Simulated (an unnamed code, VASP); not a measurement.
**One calculation of LiSe4, two programs**

The input INCAR:

```
PREC = Accurate
ENCUT = 600
EDIFF = 1E-7
ISMEAR = 0
SIGMA = 0.1
LREAL = False
LASPH = True
NELM = 80
ALGO = Normal
ISIF = 3
LWAVE = False
LCHARG = False
GGA = PE
IBRION = 2
NSW = 100
EDIFFG = -0.01
```

File KPOINTS:

```
Automatic mesh
0
Gamma
  6 6 10
```

Contents of POSCAR:

```
LiSe4
1.0
    3.7642700741     -5.0096405088      0.0000000000
    3.7642700741      5.0096405088      0.0000000000
    0.0000000000      0.0000000000      4.3495387878
Li Se
1 4
Direct
    0.0000000000      0.0000000000      0.0000000000
    0.6101740447      0.3898259553      0.0000000000
    0.3898259553      0.6101740447      0.0000000000
    0.8441983585      0.8441983585      0.5000000000
    0.1558016415      0.1558016415      0.5000000000
```

Input for the unnamed code:

```yaml
crystal:
  lattice:
    - [3.7642700741, -5.0096405088, 0.0]
    - [3.7642700741, 5.0096405088, 0.0]
    - [0.0, 0.0, 4.3495387878]
  atoms:
    - { symbol: Li, position: [0.0, 0.0, 0.0] }
    - { symbol: Se, position: [0.6101740447, 0.3898259553, 0.0] }
    - { symbol: Se, position: [0.3898259553, 0.6101740447, 0.0] }
    - { symbol: Se, position: [0.8441983585, 0.8441983585, 0.5] }
    - { symbol: Se, position: [0.1558016415, 0.1558016415, 0.5] }
basis:
  ecutwfc: 420
kpoints:
  mp_grid: { grid: [6, 6, 10] }
hamiltonian:
  xc: pbe
scf:
  occupations: { method: gaussian, width: 0.1 }
output:
  forces: true
  stress: true
  eigenvalues: true
relax:
  adjacent_minimum: "off"
  f_tol: 0.01
  max_steps: 80
  cell: { stress_tol: 0.05 }
```

Change from the starting cell: ordered vacancies on the cation sites of rutile (Cmmm, No. 65).

Alike in both runs: task relaxation of cell and atoms; functional PBE; k mesh 6 × 6 × 10; occupations gaussian, width 0.1 eV; no spin polarisation.

|  | VASP | unnamed code |
| --- | --- | --- |
| version | VASP 6.6.1 | unnamed code |
| potentials or method | VASP PAW PBE potentials, release 64 (Li_sv, Se) | scalar-relativistic, plane waves, PAW |
| plane-wave cutoff (eV) | 600 | 420 |
| valence electrons in the cell | 27 | 67 |

VASP gave:

- gap on the k mesh at the Fermi level, each at its own relaxed structure (eV): none
- relaxed volume (Å³/atom): 32.83
- relaxed length of the cell vector where the two differ most in proportion (Å): 6.268

Q: What did the unnamed code give for the same quantities?

A: gap on the k mesh at the Fermi level, each at its own relaxed structure (eV): none; relaxed volume (Å³/atom): 32.81; relaxed length of the cell vector where the two differ most in proportion (Å): 6.266.

A gap of «none» marks a metal or a gap that the smearing closes. VASP's potentials hold 27 valence electrons a cell and the unnamed code's 67, so a difference there can come from the potentials and not from the codes.

Noted on VASP's run: the cutoff is under 1.25 times that of the potentials, so the pressure is a little rough.

Cost of the runs:

|  | unnamed code | VASP |
| --- | --- | --- |
| wall time | 31 s | not given |
| run on | 1 thread | 1 core |
| processor | Intel Xeon 6975P-C (Granite Rapids) | Intel Xeon 6975P-C (Granite Rapids) |
| launch command | `dft run input.yaml --threads 1 --pin off --max-ram 2048MiB --backend cpu --events-out ev --progress --plain --runs-dir out` | `mpirun -np 1 vasp_std > vasp.out` |

Each time is that of a single run on a host shared with other jobs, which can slow it. The unnamed code's time covers its whole relaxation, of 2 steps. The unnamed code was a development build. These times show the scale of the cost.
